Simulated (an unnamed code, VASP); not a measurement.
# Two plane-wave programs on Ni

The input INCAR:

```
SYSTEM = Ni
PREC = Accurate
ENCUT = 600
EDIFF = 1E-6
ISMEAR = -1
SIGMA = 0.1
LREAL = .False.
LASPH = .True.
NELM = 150
ALGO = Normal
ISIF = 3
LWAVE = .False.
LCHARG = .False.
ISPIN = 2
MAGMOM = 1
LORBIT = 11
LMAXMIX = 4
GGA = PS
IBRION = 2
NSW = 60
EDIFFG = -0.005
```

KPOINTS

```
Automatic mesh
0
Gamma
  21 21 21
  0 0 0
```

Contents of POSCAR:

```
Ni
1.0
    0.0000000000      1.7619589070      1.7619589070
    1.7619589070      0.0000000000      1.7619589070
    1.7619589070      1.7619589070      0.0000000000
Ni
1
Direct
    0.0000000000      0.0000000000      0.0000000000
```

Input for the unnamed code:

```yaml
crystal:
  lattice:
    - [0.0, 1.761958907, 1.761958907]
    - [1.761958907, 0.0, 1.761958907]
    - [1.761958907, 1.761958907, 0.0]
  atoms:
    - { symbol: Ni, position: [0.0, 0.0, 0.0], spin: 1.0 }
magnetization:
  spin_polarized: true
kpoints:
  mp_grid: { grid: [21, 21, 21] }
scf:
  occupations: { method: fermi_dirac, width: 0.1 }
hamiltonian:
  xc: pbesol
  pseudopotentials: { kind: paw }
output:
  forces: true
  stress: true
relax:
  f_tol: 0.005
  max_steps: 40
  cell: {}
```

Alike in both runs: task relaxation of cell and atoms; functional PBEsol; k mesh 21 × 21 × 21; occupations fermi-dirac, width 0.1 eV; collinear spin.

|  | VASP | unnamed code |
| --- | --- | --- |
| version | VASP 6.6.1 | unnamed code |
| potentials or method | VASP PAW PBE potentials, release 64 (Ni) | PAW with the unnamed code's default frozen-core files, scalar-relativistic |
| plane-wave cutoff (eV) | 600 | 420 |
| valence electrons in the cell | 10 | 18 |

|  | VASP | unnamed code | unnamed code less VASP |
| --- | --- | --- | --- |
| net moment per atom (μB) | 0.59 | 0.60 | +0.012 |
| size of the moment on the site where the two differ most (μB) | 0.60 | 0.64 | +0.039 |
| relaxed volume (Å³/atom) | 10.39 | 10.39 | +0.004 |
| relaxed length of the cell vector where the two differ most in proportion (Å) | 2.449 | 2.450 | +0.0003 |

VASP's potentials were made for PBE, not for PBEsol. Site moments also hang on the region over which each program counts them. VASP's potentials hold 10 valence electrons a cell and the unnamed code's 18, so a difference there can come from the potentials and not from the codes.

Run times:

- unnamed code: 13 s of wall time on 3 threads of an Intel Xeon Platinum 8488C (Sapphire Rapids), started by `dft run input.yaml --threads 3 --pin off --max-ram 9216MiB --backend cpu --events-out ev --progress --plain --runs-dir out`.

Each run was timed once on a shared host, so it is rough. The unnamed code's time covers its whole relaxation, of 5 steps. The unnamed code was a development build.
